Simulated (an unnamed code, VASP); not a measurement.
# Cd in VASP and in the unnamed code

```
Cd
1.0
     0.00000    2.25127    2.25127
     2.25127    0.00000    2.25127
     2.25127    2.25127    0.00000
Cd
1
Direct
  0.00000 0.00000 0.00000
```

Alike in both runs: task relaxation of cell and atoms; functional PBE; k mesh 22 × 22 × 22; occupations gaussian, width 0.1 eV; no spin polarisation.

|  | VASP | unnamed code |
| --- | --- | --- |
| version | VASP 6.6.1 | unnamed code |
| potentials or method | VASP PAW PBE potentials, release 64 (Cd), cutoff 600 eV | scalar-relativistic, plane waves, PAW |
| valence electrons in the cell | 12 | 20 |

|  | VASP | unnamed code | unnamed code less VASP |
| --- | --- | --- | --- |
| gap on the k mesh at the Fermi level, each at its own relaxed structure (eV) | none | none | - |
| relaxed volume (Å³/atom) | 22.91 | 22.85 | -0.064 |
| relaxed cell length with the largest relative difference (Å) | 3.188 | 3.185 | -0.0030 |

A gap of «none» marks a metal or a gap that the smearing closes. VASP's potentials hold 12 valence electrons a cell and the unnamed code's 20, so a difference there can come from the potentials and not from the codes.

Time and hardware:

|  | VASP | unnamed code |
| --- | --- | --- |
| wall time | not given | 19 s |
| run on | 1 core | 1 thread |
| processor | Intel Xeon 6975P-C (Granite Rapids) | Arm Neoverse V1 |
| launch command | `mpirun -np 1 vasp_std > vasp.out` | `dft run input.yaml --threads 1 --pin off --max-ram 2560MiB --backend cpu --events-out ev --progress --plain --runs-dir out` |

Each time is that of a single run on a host shared with other jobs, which can slow it. The unnamed code's time covers its whole relaxation, of 3 steps. The unnamed code was a development build. These times show the scale of the cost.
